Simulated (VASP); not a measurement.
# MgSn7O15 (a cell with a defect) in VASP: single point with PBE

Aim: the single point of MgSn7O15 (a cell with a defect) with PBE.

All numbers are computed with VASP 6.6.1; they aren't measurements. Logs are shortened: lines on timing, memory, paths and dates and some standing lists are left out, and cuts for length are marked.

## (1) The cell of the first run

The cell holds a defect, 23 atoms: a = 6.827 Å, b = 6.827 Å, c = 6.476 Å, α = 90.00°, β = 90.00°, γ = 90.00°.

## (2) Single point, PBE

Input file INCAR:

```
PREC = Accurate
ENCUT = 520
EDIFF = 1E-6
ISMEAR = -1
SIGMA = 0.01
LREAL = False
LASPH = True
NELM = 120
ALGO = Normal
ISIF = 2
LWAVE = False
LCHARG = False
GGA = PE
NBANDS = 112
GGA_COMPAT = False
```

Input file KPOINTS:

```
Automatic mesh
0
Gamma
  1 1 1
  0.25 0.25 0.25
```

Input file POSCAR:

```
MgSn7O15
1.0
    4.8274600300      4.8274600300      0.0000000000
   -4.8274600300      4.8274600300      0.0000000000
    0.0000000000      0.0000000000      6.4759066800
Sn O Mg
7 15 1
Direct
   -0.0403395365      0.4932170303      0.2262577385
    0.5144611213      0.0040394949      0.2496084456
    0.0046799973      0.0002841039      0.0002706957
    0.5005598151      0.5024989301      0.0008823475
    0.0407400577      0.4946731791      0.7682477907
    0.4893019280      0.0035821115      0.7502975630
    0.0022576054     -0.0108944455      0.4995155366
   -0.0052957456      0.8005075083      0.2432555128
    0.5379059555      0.3135504987      0.2547085808
   -0.0082695661      0.1929192565      0.2531327397
    0.5229794725      0.6948443859      0.2514216280
    0.3080067967      0.0096505201      0.0111229212
    0.8068675817      0.4990754942     -0.0337307208
    0.1950510194      0.4898373027      0.0324788497
    0.7001531818      0.0032608245     -0.0113409602
    0.0276008500      0.8023432563      0.7557605818
    0.4720051509      0.3139609630      0.7437650414
    0.0164846523      0.1930510028      0.7466242549
    0.4716334233      0.6941135668      0.7488526688
    0.3059480536      0.0047486670      0.4891807675
   -0.1068952403      0.5209999636      0.5125693071
    0.6992189431     -0.0063705344      0.5107487126
    0.5385711086      0.5079566656      0.5047376625
```

Potentials or basis: VASP PAW PBE potentials, release 64 (Sn_d, O, Mg).

Started as:

```console
$ cat potpaw_PBE.64/Sn_d/POTCAR potpaw_PBE.64/O/POTCAR potpaw_PBE.64/Mg/POTCAR > POTCAR
$ mpirun -np 1 vasp_std > vasp.out
```

OUTCAR:

```text
PREC = Accurate
   ENCUT = 520
   EDIFF = 1E-6
   ISMEAR = -1
   LREAL = False
   LASPH = True
   NELM = 120
   ISIF = 2
   GGA = PE

 ion  position               nearest neighbor table
   1  0.960  0.493  0.226-  21 1.92  13 1.98  14 2.04  10 2.07   8 2.11   5 3.02  23 3.40   4 3.46
                             5 3.55   3 3.68
   2  0.514  0.004  0.250-  12 2.09  20 2.11  22 2.11  11 2.11  15 2.11   9 2.12   6 3.24   6 3.25
                             7 3.70   3 3.72
   3  0.005  0.000  0.000-  12 2.07  15 2.08   8 2.08  16 2.09  10 2.10  18 2.11   7 3.23   7 3.24
                             1 3.68   6 3.68   5 3.70   2 3.72
   4  0.501  0.502  0.001-  11 2.09  14 2.10  19 2.10  13 2.10   9 2.10  17 2.11  23 3.22  23 3.27
                             1 3.46   5 3.48
   5  0.041  0.495  0.768-  21 1.95  14 2.01  13 2.05  18 2.07  16 2.10   1 3.02   4 3.48   1 3.55
                             3 3.70
   6  0.489  0.004  0.750-  12 2.09  20 2.10  15 2.11  22 2.11  19 2.12  17 2.12   2 3.24   2 3.25
                             3 3.68   7 3.70
   7  0.002  0.989  0.500-  22 2.07  20 2.08  16 2.10   8 2.10  10 2.12  18 2.12   3 3.23   3 3.24
                             6 3.70   2 3.70
   8  0.995  0.801  0.243-   3 2.08   7 2.10   1 2.11
   9  0.538  0.314  0.255-  23 2.09   4 2.10   2 2.12
  10  0.992  0.193  0.253-   1 2.07   3 2.10   7 2.12
  11  0.523  0.695  0.251-  23 2.08   4 2.09   2 2.11
  12  0.308  0.010  0.011-   3 2.07   2 2.09   6 2.09
  13  0.807  0.499  0.966-   1 1.98   5 2.05   4 2.10
  14  0.195  0.490  0.032-   5 2.01   1 2.04   4 2.10
  15  0.700  0.003  0.989-   3 2.08   6 2.11   2 2.11
  16  0.028  0.802  0.756-   3 2.09   7 2.10   5 2.10
  17  0.472  0.314  0.744-  23 2.09   4 2.11   6 2.12
  18  0.016  0.193  0.747-   5 2.07   3 2.11   7 2.12
  19  0.472  0.694  0.749-  23 2.08   4 2.10   6 2.12
  20  0.306  0.005  0.489-   7 2.08   6 2.10   2 2.11
  21  0.893  0.521  0.513-   1 1.92   5 1.95  23 2.42
  22  0.699  0.994  0.511-   7 2.07   2 2.11   6 2.11
  23  0.539  0.508  0.505-  19 2.08  11 2.08  17 2.09   9 2.09  21 2.42   4 3.22   4 3.27   1 3.40

  LATTYP: Found a simple tetragonal cell.
 ALAT       =     6.8270594462
 C/A-ratio  =     0.9485645659

  Lattice vectors:

 A1 = (   4.8274600300,   4.8274600300,   0.0000000000)
 A2 = (  -4.8274600300,   4.8274600300,   0.0000000000)
 A3 = (   0.0000000000,   0.0000000000,   6.4759066800)

Analysis of symmetry for initial positions (statically):
=====================================================================
 Subroutine PRICEL returns:
 Original cell was already a primitive cell.

 Routine SETGRP: Setting up the symmetry group for a
 simple tetragonal supercell.

 Subroutine GETGRP returns: Found  1 space group operations
 (whereof  1 operations were pure point group operations)
 out of a pool of 16 trial point group operations.

The static configuration has the point symmetry C_1 .

Analysis of symmetry for dynamics (positions and initial velocities):
=====================================================================
 Subroutine PRICEL returns:
 Original cell was already a primitive cell.

 Routine SETGRP: Setting up the symmetry group for a
 simple tetragonal supercell.

 Subroutine GETGRP returns: Found  1 space group operations
 (whereof  1 operations were pure point group operations)
 out of a pool of 16 trial point group operations.

The dynamic configuration has the point symmetry C_1 .

 Subroutine INISYM returns: Found  1 space group operations
 (whereof  1 operations are pure point group operations),
 and found     1 'primitive' translations

----------------------------------------------------------------------------------------

                                     Primitive cell

  volume of cell :     301.8339

  direct lattice vectors                    reciprocal lattice vectors
     4.827460030  4.827460030  0.000000000     0.103574136  0.103574136  0.000000000
    -4.827460030  4.827460030  0.000000000    -0.103574136  0.103574136  0.000000000
     0.000000000  0.000000000  6.475906680     0.000000000  0.000000000  0.154418532

  length of vectors
     6.827059446  6.827059446  6.475906680     0.146475947  0.146475947  0.154418532

  position of ions in fractional coordinates (direct lattice)
     0.959660464  0.493217030  0.226257739
     0.514461121  0.004039495  0.249608446
     0.004679997  0.000284104  0.000270696
     0.500559815  0.502498930  0.000882348
     0.040740058  0.494673179  0.768247791
     0.489301928  0.003582112  0.750297563
[... 15 lines left out ...]
     0.699218943  0.993629466  0.510748713
     0.538571109  0.507956666  0.504737662

  ion indices of the primitive-cell ions
   primitive index   ion index
                 1           1
                 2           2
                 3           3
                 4           4
                 5           5
                 6           6
[... 15 lines left out ...]
                22          22
                23          23

----------------------------------------------------------------------------------------

 KPOINTS: Automatic mesh

Automatic generation of k-mesh.
 Grid dimensions read from file:
 generate k-points for:    1    1    1

 Generating k-lattice:

  Cartesian coordinates                     Fractional coordinates (reciprocal lattice)
     0.103574136  0.103574136  0.000000000     1.000000000  0.000000000  0.000000000
    -0.103574136  0.103574136  0.000000000     0.000000000  1.000000000  0.000000000
     0.000000000  0.000000000  0.154418532     0.000000000  0.000000000  1.000000000

  Length of vectors
     0.146475947  0.146475947  0.154418532

  Shift w.r.t. Gamma in fractional coordinates (k-lattice)
     0.250000000  0.250000000  0.250000000

 Subroutine IBZKPT returns following result:
 ===========================================

 Found      4 irreducible k-points:

 Following reciprocal coordinates:
            Coordinates               Weight
  0.250000  0.250000  0.250000      2.000000
 -0.250000  0.250000  0.250000      2.000000
 -0.250000 -0.250000  0.250000      2.000000
  0.250000 -0.250000  0.250000      2.000000
   k-points           NKPTS =      4   k-points in BZ     NKDIM =      4   number of bands    NBANDS=    112
   number of dos      NEDOS =    301   number of ions     NIONS =     23
   total plane-waves  NPLWV = 139968
   dimension x,y,z NGX =    54 NGY =   54 NGZ =   48
   dimension x,y,z NGXF=   108 NGYF=  108 NGZF=   96
   ions per type =               7  15   1
   NGX,Y,Z   is equivalent  to a cutoff of  13.15, 13.15, 12.32 a.u.
   NGXF,Y,Z  is equivalent  to a cutoff of  26.30, 26.30, 24.64 a.u.
 SYSTEM =  unknown system
   PREC   = accura    normal or accurate (medium, high low for compatibility)
   ISTART =      0    job   : 0-new  1-cont  2-samecut
   ICHARG =      2    charge: 1-file 2-atom 10-const
   ISPIN  =      1    spin polarized calculation?
   LNONCOLLINEAR =      F non collinear calculations
   LSORBIT =      F    spin-orbit coupling
   LASPH  =      T    aspherical Exc in radial PAW
   ENCUT  =  520.0 eV  38.22 Ry    6.18 a.u.  12.69 12.69 12.04*2*pi/ulx,y,z
   NELM   =    120;   NELMIN=  2; NELMDL= -5     # of ELM steps
   EDIFF  = 0.1E-05   stopping-criterion for ELM
   LREAL  =      F    real-space projection
   EDIFFG = 0.1E-04   stopping-criterion for IOM
   NSW    =      0    number of steps for IOM
   IBRION =     -1    ionic relax: 0-MD 1-quasi-New 2-CG
   NFREE  =      0    steps in history (QN), initial steepest desc. (CG)
   ISIF   =      2    stress and relaxation
   ISYM   =      2    0-nonsym 1-usesym 2-fastsym
   POTIM  = 0.5000    time-step for ionic-motion
   TEBEG  =    0.0;   TEEND  =   0.0 temperature during run
   PSTRESS=    0.0 pullay stress
   NELECT =     190.0000    total number of electrons
   NUPDOWN=      -1.0000    fix difference up-down
   EMIN   =  10.00;   EMAX   =-10.00  energy-range for DOS
   EFERMI =   0.00;   METHOD = LEGACY
   ISMEAR =    -1;   SIGMA  =   0.01  broadening in eV -4-tet -1-fermi 0-gaus
   EFERMI_NEDOS =   21; number of points for ismear=-14 and -15
   IALGO  =     38    algorithm
   IMIX   =      4    mixing-type and parameters
     AMIX     =   0.40;   BMIX     =  1.00
     AMIX_MAG =   1.60;   BMIX_MAG =  1.00
  volume/ion in A,a.u.               =      13.12        88.56
  Fermi-wavevector in a.u.,A,eV,Ry     =   1.403040  2.651361 26.783357  1.968521
  Thomas-Fermi vector in A             =   2.525742
   LORBIT       =      0    0 simple, 1 ext, 2 COOP (PROOUT), +10 PAW based schemes
   GGA     = PE    functional components
   LHFCALC =     F    Hartree Fock is set to
   AEXX    =    0.0000 exact exchange contribution
   IVDW    =     0    specifies the selected vdW correction
   LEPSILON=     F    determine dielectric tensor
   LRPA    =     F    only Hartree local field effects (RPA)
 non-spin polarized calculation
  energy-cutoff  :      520.00
  volume of cell :      301.83
 maximum number of plane-waves:      8114
 NGX is ok and might be reduce to    50
   NGX = 25   NGY = 25   NGZ = 25

 number of electron     190.0000018 magnetization

 Free energy of the ion-electron system (eV)
  ---------------------------------------------------
  ext. energy  EPLUGINS =         0.00000000
  ---------------------------------------------------
  free energy    TOTEN  =      -139.68105768 eV

  energy without entropy =     -139.68105768  energy(sigma->0) =     -139.68105768

 E-fermi :   4.9476     XC(G=0): -10.5763

 val. band max:        4.6757062252   @ k =   0.2500  -0.2500   0.2500
 cond. band min:       6.7505300774   @ k =  -0.2500   0.2500   0.2500
 fundamental gap:      2.0748238522
 Fermi energy:         4.9475991823

 k-point     1 :       0.2500    0.2500    0.2500
  band No.  band energies     occupation
      1     -16.9582      2.00000
      2     -16.6871      2.00000
      3     -16.4139      2.00000
      4     -16.2760      2.00000
      5     -16.1447      2.00000
      6     -16.0393      2.00000
[... 99 lines left out ...]
    106      12.1875      0.00000
    107      12.5958      0.00000

 k-point     2 :      -0.2500    0.2500    0.2500
  band No.  band energies     occupation
      1     -16.9737      2.00000
      2     -16.6551      2.00000
      3     -16.4160      2.00000
      4     -16.2891      2.00000
      5     -16.1443      2.00000
      6     -16.0381      2.00000
[... 99 lines left out ...]
    106      12.1525      0.00000
    107      12.4274      0.00000

 k-point     3 :      -0.2500   -0.2500    0.2500
  band No.  band energies     occupation
      1     -16.9736      2.00000
      2     -16.6546      2.00000
      3     -16.4160      2.00000
      4     -16.2932      2.00000
      5     -16.1423      2.00000
      6     -16.0317      2.00000
[... 99 lines left out ...]
    106      12.1382      0.00000
    107      12.4544      0.00000

 k-point     4 :       0.2500   -0.2500    0.2500
  band No.  band energies     occupation
      1     -16.9581      2.00000
      2     -16.6865      2.00000
      3     -16.4142      2.00000
      4     -16.2800      2.00000
      5     -16.1430      2.00000
      6     -16.0322      2.00000
[... 99 lines left out ...]
    106      12.1996      0.00000
    107      12.6658      0.00000
 [bands above 107 left out]

------------------------ aborting loop because EDIFF is reached ----------------------------------------

  FORCE on cell =-STRESS in cart. coord.  units (eV):
  Direction    XX          YY          ZZ          XY          YZ          ZX
  --------------------------------------------------------------------------------------
  -------------------------------------------------------------------------------------
  Total       -3.5772966     -3.4782496      7.9022282      6.0600963     -0.2821537     -0.3960537
  in kB      -18.9888025    -18.4630468     41.9461588     32.1678589     -1.4977120     -2.1023098
  external PRESSURE =       1.4981032 kB  Pullay stress =       0.0000000 kB

 VOLUME and BASIS-vectors are now :
 -----------------------------------------------------------------------------
  energy-cutoff  :      520.00
  volume of cell :      301.83
      direct lattice vectors                 reciprocal lattice vectors
     4.827460030  4.827460030  0.000000000     0.103574136  0.103574136  0.000000000
    -4.827460030  4.827460030  0.000000000    -0.103574136  0.103574136  0.000000000
     0.000000000  0.000000000  6.475906680     0.000000000  0.000000000  0.154418532

 POSITION                                       TOTAL-FORCE (eV/Angst)
 -----------------------------------------------------------------------------------
      2.25174      7.01371      1.46522         0.042183      0.154777      0.045519
      2.46404      2.50304      1.61644         0.015087     -0.009425     -0.004725
      0.02122      0.02396      0.00175         0.026196      0.046843      0.023671
     -0.00936      4.84223      0.00571         0.019418      0.032860      0.038891
     -2.19134      2.58469      4.97510        -0.131851     -0.019139     -0.112174
      2.34479      2.37938      4.85886         0.040823      0.032705     -0.005569
[... 15 lines left out ...]
     -1.42126      8.17216      3.30756        -0.019476      0.069386     -0.009328
      0.14779      5.05207      3.26863         0.297658      0.289713      0.026596
 -----------------------------------------------------------------------------------
    total drift:                               -0.000404     -0.000930      0.001569

  FREE ENERGIE OF THE ION-ELECTRON SYSTEM (eV)
  ---------------------------------------------------
  free  energy   TOTEN  =      -139.6810576794 eV

  energy  without entropy=     -139.6810576794  energy(sigma->0) =     -139.68105768
```

Run time: 3.7 min. Hardware: 1 thread of Intel Xeon 8259CL, shared host; peak memory 0.4 GiB.

What came out:

```
Free energy            : -139.6811 eV
Pressure               : 0.1 GPa
Largest force          : 1.189 eV/Å
Band gap on the k mesh : 2.07 eV
```

Forces on the atoms (eV/Å):
```
Sn   0.042  0.155  0.046
Sn   0.015 -0.009 -0.005
Sn   0.026  0.047  0.024
Sn   0.019  0.033  0.039
Sn  -0.132 -0.019 -0.112
Sn   0.041  0.033 -0.006
Sn  -0.059  0.093 -0.018
O    0.113  0.079  0.068
O   -0.025 -0.072  0.031
O    0.036  0.073  0.000
O    0.004 -0.005  0.043
O    0.010 -0.006 -0.024
O   -0.001  0.004  0.084
O   -0.008  0.030 -0.116
O    0.073  0.047 -0.017
O    0.073  0.015 -0.078
O    0.029  0.067 -0.040
O    0.027  0.064 -0.017
O    0.064  0.009 -0.081
O    0.047 -0.023  0.023
O   -0.672 -0.971  0.141
O   -0.019  0.069 -0.009
Mg   0.298  0.290  0.027
```

Stress tensor (GPa, compression positive):
```
-1.90  3.22 -0.21
 3.22 -1.85 -0.15
-0.21 -0.15  4.19
```

Caveat: spin-orbit coupling is left out, which moves the levels of the heavy elements.
